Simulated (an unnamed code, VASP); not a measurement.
**One calculation of Ta, two programs**

Contents of INCAR:

```
PREC     = Accurate       # precision mode
ENCUT    = 600            # plane-wave cutoff, eV
EDIFF    = 1E-6           # SCF threshold, eV
ISMEAR   = -1             # smearing method
SIGMA    = 0.1            # smearing width, eV
LREAL    = F              # projectors in reciprocal space
LASPH    = T              # aspherical terms in the spheres
NELM     = 100            # most SCF steps
ALGO     = Normal         # electronic algorithm
ISIF     = 3              # what is computed and relaxed
LWAVE    = F              # write WAVECAR
LCHARG   = F              # write CHGCAR
IBRION   = 2              # ionic algorithm
NSW      = 80             # ionic steps
EDIFFG   = -0.01          # ionic threshold
```

The input KPOINTS:

```
regular mesh
0
Gamma
  13 13 13
```

Contents of POSCAR:

```
Ta
1.0
    0.0000000000      2.0825235034      2.0825235034
    2.0825235034      0.0000000000      2.0825235034
    2.0825235034      2.0825235034      0.0000000000
Ta
1
Direct
    0.0000000000      0.0000000000      0.0000000000
```

Input for the unnamed code:

```yaml
crystal:
  lattice:
    - [0.0, 2.0825235034, 2.0825235034]
    - [2.0825235034, 0.0, 2.0825235034]
    - [2.0825235034, 2.0825235034, 0.0]
  atoms:
    - { symbol: Ta, position: [0.0, 0.0, 0.0] }
hamiltonian:
  xc: lda
  pseudopotentials:
    kind: paw
    paw:
      Ta: "pseudopotentials/Ta.paw"
basis:
  ecutwfc: 420
  fft_grid_basis: typed
kpoints:
  mp_grid: { grid: [13, 13, 13], shift: [0, 0, 0] }
magnetization:
  spin_polarized: false
scf:
  occupations: { method: fermi_dirac, width: 0.1 }
relax:
  max_steps: 60
  f_tol: 0.01
  cell: {}
```

Alike in both runs: task relaxation of cell and atoms; functional LDA; k mesh 13 × 13 × 13; occupations fermi-dirac, width 0.1 eV; no spin polarisation.

```csv
,VASP,unnamed code
version,VASP 6.6.1,unnamed code
potentials or method,"VASP PAW LDA potentials, release 64 (Ta_pv), cutoff 600 eV","plane waves (420 eV) with PAW, scalar-relativistic"
valence electrons in the cell,11,13
```

VASP gave:

- relaxed volume (Å³/atom): 17.83
- relaxed cell length with the largest relative difference (Å): 2.932

Problem. Estimate the unnamed code's values.

Solution. Relaxed volume (Å³/atom): 17.76; relaxed cell length with the largest relative difference (Å): 2.928.

LDA's correlation is that of Perdew and Zunger in VASP and of Perdew and Wang (1992) in the unnamed code. VASP's potentials hold 11 valence electrons a cell and the unnamed code's 13, so a difference there can come from the potentials and not from the codes.

Spin-orbit coupling is off throughout.

Cost of the runs:

- unnamed code: 2 s of wall time on 2 threads of an Arm Neoverse V2, started by `dft run input.yaml --threads 2 --pin off --max-ram 5120MiB --backend cpu --events-out ev --progress --plain --runs-dir out`.

Each time is that of a single run on a shared host, so it is rough. The unnamed code's time covers its whole relaxation, of 5 steps. The unnamed code was a development build.
